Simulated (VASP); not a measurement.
Runs of VASP 6.6.1 on Ge. The structure is that of space group P6_3/mmc (No. 194), or close to it. The cells are those of the table. This isn't the form of Ge at room conditions, which is diamond.

| cell | smearing | gap on the mesh (eV) | pressure (GPa) | largest force (eV/Å) |
| --- | --- | --- | --- | --- |
| a = 4.031, b = 4.031, c = 6.654 Å, angles 90.0, 90.0, 120.0°, 4 atoms | methfessel-paxton 0.1 eV | none | (a) | 0.01 |
| a = 4.095, b = 4.095, c = 6.760 Å, angles 90.0, 90.0, 120.0°, 4 atoms | methfessel-paxton 0.1 eV | (d) | -4.2 | 0.01 |
| a = 3.998, b = 3.998, c = 6.599 Å, angles 90.0, 90.0, 120.0°, 4 atoms | methfessel-paxton 0.1 eV | 0.06 | 0.0 | 0.01 |
| a = 4.127, b = 4.127, c = 6.812 Å, angles 90.0, 90.0, 120.0°, 4 atoms | methfessel-paxton 0.1 eV | 0.17 | -5.3 | 0.01 |
| a = 3.964, b = 3.964, c = 6.544 Å, angles 90.0, 90.0, 120.0°, 4 atoms | methfessel-paxton 0.1 eV | 0.13 | 1.9 | 0.02 |
| a = 3.860, b = 3.860, c = 6.372 Å, angles 90.0, 90.0, 120.0°, 4 atoms | methfessel-paxton 0.0558 eV | 0.35 | (b) | 0.06 |
| a = 4.063, b = 4.063, c = 6.708 Å, angles 90.0, 90.0, 120.0°, 4 atoms | methfessel-paxton 0.1 eV | 0.06 | (c) | - |
| a = 3.895, b = 3.895, c = 6.430 Å, angles 90.0, 90.0, 120.0°, 4 atoms | methfessel-paxton 0.0443 eV | 0.27 | 6.7 | 0.05 |

Alike in all rows: task single point; level r2SCAN; potentials or basis VASP PAW PBE potentials, release 64 (Ge_d); no spin polarisation; k mesh 7 × 7 × 4; cutoff (eV) 520.

Estimate the missing entries.

(a) -1.6; (b) 9.7; (c) -3.0; (d) 0.12.

Caveats: the PAW data sets were made with another functional, which shifts forces and pressure a little; the cell stands under tension (at least some runs); the cell stands under pressure (at least some runs); semilocal functionals underestimate gaps, and a narrow one can read as zero (at least some runs).

A k mesh can miss the band edges, and the runs leave out spin-orbit coupling on Ge.

A gap of «none» marks levels without a gap at the run's occupations.

Time and hardware: 8 timed runs behind this (r2SCAN single point; inputs of 4 atoms) took 2.2 to 3.3 min of wall time each (median 2.7 min), on one MPI rank of Intel Xeon Platinum 8488C (Sapphire Rapids). Launch command: `mpirun -np 1 vasp_std > vasp.out`. The hosts were shared, so the times are rough.
